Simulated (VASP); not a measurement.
# Sn (Fd-3m) in VASP: notebook

The runs below take Sn through relaxation of cell and atoms, with PBE.

All numbers are computed with VASP 6.6.1; they aren't measurements. Logs are shortened: lines on timing, memory, paths and dates and some standing lists are left out, and cuts for length are marked.

## 1. The cell of the first run

It takes space group Fd-3m (No. 227, cubic). Conventional cell: a = 6.658 Å, b = 6.658 Å, c = 6.658 Å, α = 90.00°, β = 90.00°, γ = 90.00°. Sn (site symmetry -43m) has 4 Sn at 2.88 Å within 3.8 Å.

This isn't the form of Sn at room conditions, which is tetragonal (white tin).

## 2. Relaxation of cell and atoms, PBE

INCAR reads:

```
PREC = Accurate
ENCUT = 600
EDIFF = 1E-6
ISMEAR = 0
SIGMA = 0.1
LREAL = F
LASPH = T
NELM = 100
ALGO = Fast
ISIF = 3
LWAVE = F
LCHARG = F
GGA = PE
IBRION = 2
NSW = 80
EDIFFG = -0.01
```

KPOINTS reads:

```
regular mesh
0
Gamma
  12 12 12
```

POSCAR reads:

```
Sn
1.0
    0.0000000000      3.3290096637      3.3290096637
    3.3290096637      0.0000000000      3.3290096637
    3.3290096637      3.3290096637      0.0000000000
Sn
2
Direct
    0.2500000000      0.2500000000      0.2500000000
    0.0000000000      0.0000000000      0.0000000000
```

Potentials or basis: VASP PAW PBE potentials, release 64 (Sn_d).

Launch:

```bash
> cat potpaw_PBE.64/Sn_d/POTCAR > POTCAR
> mpirun -np 1 vasp_std > vasp.out
```

OUTCAR:

```text
PREC = Accurate
   ENCUT = 600
   EDIFF = 1E-6
   ISMEAR = 0
   LREAL = F
   LASPH = T
   NELM = 100
   ISIF = 3
   GGA = PE
   IBRION = 2
   NSW = 80
   EDIFFG = -0.01

 ion  position               nearest neighbor table
   1  0.250  0.250  0.250-   2 2.88   2 2.88   2 2.88   2 2.88
   2  0.000  0.000  0.000-   1 2.88   1 2.88   1 2.88   1 2.88

  LATTYP: Found a face centered cubic cell.
 ALAT       =     6.6580193274

  Lattice vectors:

 A1 = (   0.0000000000,   3.3290096637,   3.3290096637)
 A2 = (   3.3290096637,   0.0000000000,   3.3290096637)
 A3 = (   3.3290096637,   3.3290096637,   0.0000000000)

Analysis of symmetry for initial positions (statically):
=====================================================================
 Subroutine PRICEL returns:
 Original cell was already a primitive cell.

 Routine SETGRP: Setting up the symmetry group for a
 face centered cubic supercell.

 Subroutine GETGRP returns: Found 48 space group operations
 (whereof 24 operations were pure point group operations)
 out of a pool of 48 trial point group operations.

The static configuration has the point symmetry T_d .
 The point group associated with its full space group is O_h .

Analysis of symmetry for dynamics (positions and initial velocities):
=====================================================================
 Subroutine PRICEL returns:
 Original cell was already a primitive cell.

 Routine SETGRP: Setting up the symmetry group for a
 face centered cubic supercell.

 Subroutine GETGRP returns: Found 48 space group operations
 (whereof 24 operations were pure point group operations)
 out of a pool of 48 trial point group operations.

The dynamic configuration has the point symmetry T_d .
 The point group associated with its full space group is O_h .

 Subroutine INISYM returns: Found 48 space group operations
 (whereof 24 operations are pure point group operations),
 and found     1 'primitive' translations

----------------------------------------------------------------------------------------

                                     Primitive cell

  volume of cell :      73.7862

  direct lattice vectors                    reciprocal lattice vectors
     0.000000000  3.329009664  3.329009664    -0.150194818  0.150194818  0.150194818
     3.329009664  0.000000000  3.329009664     0.150194818 -0.150194818  0.150194818
     3.329009664  3.329009664  0.000000000     0.150194818  0.150194818 -0.150194818

  length of vectors
     4.707930616  4.707930616  4.707930616     0.260145056  0.260145056  0.260145056

  position of ions in fractional coordinates (direct lattice)
     0.250000000  0.250000000  0.250000000
     0.000000000  0.000000000  0.000000000

  ion indices of the primitive-cell ions
   primitive index   ion index
                 1           1
                 2           2

----------------------------------------------------------------------------------------

 KPOINTS: regular mesh

Automatic generation of k-mesh.
 Grid dimensions read from file:
 generate k-points for:   12   12   12

 Generating k-lattice:

  Cartesian coordinates                     Fractional coordinates (reciprocal lattice)
    -0.012516235  0.012516235  0.012516235     0.083333333  0.000000000  0.000000000
     0.012516235 -0.012516235  0.012516235     0.000000000  0.083333333  0.000000000
     0.012516235  0.012516235 -0.012516235     0.000000000  0.000000000  0.083333333

  Length of vectors
     0.021678755  0.021678755  0.021678755

  Shift w.r.t. Gamma in fractional coordinates (k-lattice)
     0.000000000  0.000000000  0.000000000

 Subroutine IBZKPT returns following result:
 ===========================================

 Found     72 irreducible k-points:

 Following reciprocal coordinates:
            Coordinates               Weight
  0.000000  0.000000  0.000000      1.000000
  0.083333  0.000000  0.000000      8.000000
  0.166667  0.000000  0.000000      8.000000
  0.250000  0.000000  0.000000      8.000000
  0.333333  0.000000  0.000000      8.000000
  0.416667  0.000000  0.000000      8.000000
[... 16 lines left out ...]
  0.500000  0.166667  0.000000     24.000000
 -0.416667  0.166667  0.000000     24.000000
 [... further k-points ...]
   k-points           NKPTS =     72   k-points in BZ     NKDIM =     72   number of bands    NBANDS=     18
   number of dos      NEDOS =    301   number of ions     NIONS =      2
   total plane-waves  NPLWV =  64000
   dimension x,y,z NGX =    40 NGY =   40 NGZ =   40
   dimension x,y,z NGXF=    80 NGYF=   80 NGZF=   80
   ions per type =               2
   NGX,Y,Z   is equivalent  to a cutoff of  14.12, 14.12, 14.12 a.u.
   NGXF,Y,Z  is equivalent  to a cutoff of  28.25, 28.25, 28.25 a.u.
 SYSTEM =  unknown system
   PREC   = accura    normal or accurate (medium, high low for compatibility)
   ISTART =      0    job   : 0-new  1-cont  2-samecut
   ICHARG =      2    charge: 1-file 2-atom 10-const
   ISPIN  =      1    spin polarized calculation?
   LNONCOLLINEAR =      F non collinear calculations
   LSORBIT =      F    spin-orbit coupling
   LASPH  =      T    aspherical Exc in radial PAW
   ENCUT  =  600.0 eV  44.10 Ry    6.64 a.u.   9.40  9.40  9.40*2*pi/ulx,y,z
   NELM   =    100;   NELMIN=  2; NELMDL= -5     # of ELM steps
   EDIFF  = 0.1E-05   stopping-criterion for ELM
   LREAL  =      F    real-space projection
   EDIFFG = -.1E-01   stopping-criterion for IOM
   NSW    =     80    number of steps for IOM
   IBRION =      2    ionic relax: 0-MD 1-quasi-New 2-CG
   NFREE  =      1    steps in history (QN), initial steepest desc. (CG)
   ISIF   =      3    stress and relaxation
   ISYM   =      2    0-nonsym 1-usesym 2-fastsym
   POTIM  = 0.5000    time-step for ionic-motion
   TEBEG  =    0.0;   TEEND  =   0.0 temperature during run
   PSTRESS=    0.0 pullay stress
   NELECT =      28.0000    total number of electrons
   NUPDOWN=      -1.0000    fix difference up-down
   EMIN   =  10.00;   EMAX   =-10.00  energy-range for DOS
   EFERMI =   0.00;   METHOD = LEGACY
   ISMEAR =     0;   SIGMA  =   0.10  broadening in eV -4-tet -1-fermi 0-gaus
   EFERMI_NEDOS =   21; number of points for ismear=-14 and -15
   IALGO  =     68    algorithm
   IMIX   =      4    mixing-type and parameters
     AMIX     =   0.40;   BMIX     =  1.00
     AMIX_MAG =   1.60;   BMIX_MAG =  1.00
  volume/ion in A,a.u.               =      36.89       248.97
  Fermi-wavevector in a.u.,A,eV,Ry     =   1.185230  2.239759 19.113042  1.404769
  Thomas-Fermi vector in A             =   2.321427
   LORBIT       =      0    0 simple, 1 ext, 2 COOP (PROOUT), +10 PAW based schemes
   GGA     = PE    functional components
   LHFCALC =     F    Hartree Fock is set to
   AEXX    =    0.0000 exact exchange contribution
   IVDW    =     0    specifies the selected vdW correction
   LEPSILON=     F    determine dielectric tensor
   LRPA    =     F    only Hartree local field effects (RPA)
 conjugate gradient relaxation of ions
 non-spin polarized calculation
 RMM-DIIS sequential band-by-band and
 Gauss-broadening in eV      SIGMA  =   0.10
  energy-cutoff  :      600.00
  volume of cell :       73.79
 maximum number of plane-waves:      2488
 NGX is ok and might be reduce to    40
   NGX = 19   NGY = 19   NGZ = 19

 number of electron      27.9999997 magnetization

 Free energy of the ion-electron system (eV)
  ---------------------------------------------------
  ext. energy  EPLUGINS =         0.00000000
  ---------------------------------------------------
  free energy    TOTEN  =        -7.69326786 eV

  energy without entropy =       -7.69196869  energy(sigma->0) =       -7.69261828

 E-fermi :   4.8354     XC(G=0):  -8.5443

 val. band max:        4.8216189582   @ k =   0.0833   0.0000   0.0000
 cond. band min:       4.8787274279   @ k =   0.3333   0.0000   0.0000
 fundamental gap:      0.0571084697
 Fermi energy:         4.8353715254

 k-point     1 :       0.0000    0.0000    0.0000
  band No.  band energies     occupation
      1     -16.6907      2.00000
      2     -16.6907      2.00000
      3     -16.6907      2.00000
      4     -16.6410      2.00000
      5     -16.6410      2.00000
      6     -16.3896      2.00000
[... 10 lines left out ...]
     17       7.0068      0.00000
     18       7.0068      0.00000

 k-point     2 :       0.0833    0.0000    0.0000
  band No.  band energies     occupation
      1     -16.6951      2.00000
      2     -16.6951      2.00000
      3     -16.6893      2.00000
      4     -16.6350      2.00000
      5     -16.6350      2.00000
      6     -16.4032      2.00000
[... 10 lines left out ...]
     17       7.1697      0.00000
     18       7.2474      0.00000

 k-point     3 :       0.1667    0.0000    0.0000
  band No.  band energies     occupation
      1     -16.7036      2.00000
      2     -16.7036      2.00000
      3     -16.6852      2.00000
      4     -16.6223      2.00000
      5     -16.6223      2.00000
      6     -16.4170      2.00000
[... 10 lines left out ...]
     17       7.5229      0.00000
     18       8.0113      0.00000

 k-point     4 :       0.2500    0.0000    0.0000
  band No.  band energies     occupation
      1     -16.7113      2.00000
      2     -16.7113      2.00000
      3     -16.6796      2.00000
      4     -16.6094      2.00000
      5     -16.6094      2.00000
      6     -16.4287      2.00000
[... 375 lines left out ...]
      4     -16.5883      2.00000
      5     -16.5656      2.00000
      6     -16.4866      2.00000
[... 10 lines left out ...]
     17       9.0731      0.00000
     18       9.2608      0.00000

 k-point    23 :       0.5000    0.1667    0.0000
  band No.  band energies     occupation
      1     -16.7385      2.00000
      2     -16.7245      2.00000
      3     -16.6466      2.00000
      4     -16.5780      2.00000
      5     -16.5687      2.00000
      6     -16.4800      2.00000
[... 10 lines left out ...]
     17       8.9280      0.00000
     18       9.9713      0.00000

 k-point    24 :      -0.4167    0.1667    0.0000
  band No.  band energies     occupation
      1     -16.7391      2.00000
      2     -16.7267      2.00000
      3     -16.6406      2.00000
      4     -16.5785      2.00000
      5     -16.5710      2.00000
      6     -16.4649      2.00000
[... 10 lines left out ...]
     17       8.7305      0.00000
     18      10.6648      0.00000

 [... further k-points ...]

------------------------ aborting loop because EDIFF is reached ----------------------------------------

  FORCE on cell =-STRESS in cart. coord.  units (eV):
  Direction    XX          YY          ZZ          XY          YZ          ZX
  --------------------------------------------------------------------------------------
  -------------------------------------------------------------------------------------
  Total       -0.0195010     -0.0195010     -0.0195010      0.0000000      0.0000000     -0.0000000
  in kB       -0.4234409     -0.4234409     -0.4234409      0.0000000      0.0000000     -0.0000000
  external PRESSURE =      -0.4234409 kB  Pullay stress =       0.0000000 kB

 VOLUME and BASIS-vectors are now :
 -----------------------------------------------------------------------------
  energy-cutoff  :      600.00
  volume of cell :       73.79
      direct lattice vectors                 reciprocal lattice vectors
     0.000000000  3.329009664  3.329009664    -0.150194818  0.150194818  0.150194818
     3.329009664  0.000000000  3.329009664     0.150194818 -0.150194818  0.150194818
     3.329009664  3.329009664  0.000000000     0.150194818  0.150194818 -0.150194818

 POSITION                                       TOTAL-FORCE (eV/Angst)
 -----------------------------------------------------------------------------------
      1.66450      1.66450      1.66450         0.000000      0.000000      0.000000
      0.00000      0.00000      0.00000        -0.000000     -0.000000     -0.000000
 -----------------------------------------------------------------------------------
    total drift:                               -0.000000     -0.000000      0.000000

  FREE ENERGIE OF THE ION-ELECTRON SYSTEM (eV)
  ---------------------------------------------------
  free  energy   TOTEN  =        -7.6932678642 eV

  energy  without entropy=       -7.6919686883  energy(sigma->0) =       -7.69261828

 reached required accuracy - stopping structural energy minimisation
```

Wall time 2.5 min (1 thread of Intel Xeon 8259CL, shared host); peak memory 0.3 GiB.

What came out:

```yaml
Free_energy: -7.6933 eV
Pressure_after_relaxing: 0.0 GPa
Band_gap_on_the_k_mesh: zero (bands 14 and 15 overlap by 0.23 eV)
```

Final structure:
```yaml
crystal:
  lattice:
    - [0.00000, 3.32901, 3.32901]
    - [3.32901, 0.00000, 3.32901]
    - [3.32901, 3.32901, 0.00000]
  atoms:
    - { symbol: Sn, position: [0.25000, 0.25000, 0.25000] }
    - { symbol: Sn, position: [0.00000, 0.00000, 0.00000] }
```

Caveat: the relaxation stopped at its first step, so nothing moved; spin-orbit coupling is left out, which moves the levels of the heavy elements.

## 3. Relaxation of cell and atoms, PBE

This run uses another cell than the first one, of 32.06 Å³/atom.

INCAR reads:

```
PREC = Accurate ; ENCUT = 600
EDIFF = 1E-7 ; ISMEAR = 0
SIGMA = 0.1 ; LREAL = F
LASPH = T ; NELM = 100
ALGO = Normal ; ISIF = 3
LWAVE = F ; LCHARG = F
GGA = PE ; IBRION = 2
NSW = 80 ; EDIFFG = -0.01
```

KPOINTS reads:

```
Automatic mesh
0
Gamma
  12 12 12
```

POSCAR reads:

```
Sn
1.0
    0.0000000000      3.1769378464      3.1769378464
    3.1769378464      0.0000000000      3.1769378464
    3.1769378464      3.1769378464      0.0000000000
Sn
2
Direct
    0.2500000000      0.2500000000      0.2500000000
    0.0000000000      0.0000000000      0.0000000000
```

Potentials or basis: VASP PAW PBE potentials, release 64 (Sn_d).

Launch:

```bash
> cat potpaw_PBE.64/Sn_d/POTCAR > POTCAR
> mpirun -np 1 vasp_std > vasp.out
```

It took 6.8 min on 1 thread of Intel Xeon 8259CL, shared host; peak memory 0.26 GiB.

Results (log left out):

* Free energy: -7.6916 eV
* Relaxed volume: 36.81 Å³/atom
* Relaxed cell: a = 4.705 Å, b = 4.705 Å, c = 4.705 Å, α = 60.00°, β = 60.00°, γ = 60.00°
* Space group after relaxing (to 0.1 Å): Fd-3m (No. 227)
* Energy gained by relaxing: 89.6 meV/atom
* Ionic steps: 5
* Pressure after relaxing: 0.0 GPa
* Band gap on the k mesh: zero (bands 14 and 15 overlap by 0.23 eV)

Step by step:
```csv
step,energy change (eV),largest force (eV/Å),pressure (GPa),volume (Å³)
1,0.0000,0.0000,6.93,64.13
2,-0.1543,0.0000,-1.77,77.89
3,-0.1791,0.0000,0.04,73.54
4,-0.1791,0.0000,-0.05,73.73
5,-0.1792,0.0000,-0.01,73.63
```

Final structure:
```
Sn
1.0
     0.00000    3.32663    3.32663
     3.32663    0.00000    3.32663
     3.32663    3.32663    0.00000
Sn
2
Direct
  0.25000 0.25000 0.25000
  0.00000 0.00000 0.00000
```

Levels at points of the mesh, in eV from the Fermi level:
```
           k point  band 10  band 11  band 12  band 13  band 14  band 15  band 16  band 17  band 18
(0.00, 0.00, 0.00)   -21.23   -10.10    -1.12     0.11     0.11     0.11     2.17     2.17     2.17
(0.50, 0.00, 0.00)   -21.18    -8.63    -6.01    -0.98    -0.98    -0.12     3.22     3.22     5.71
(0.50, 0.50, 0.00)   -21.17    -7.25    -7.25    -2.20    -2.20     0.92     0.92     7.28     7.28
```

Caveat: spin-orbit coupling is left out, which moves the levels of the heavy elements.

The gap in the log of VASP goes by the Fermi energy; the results here count the filled bands.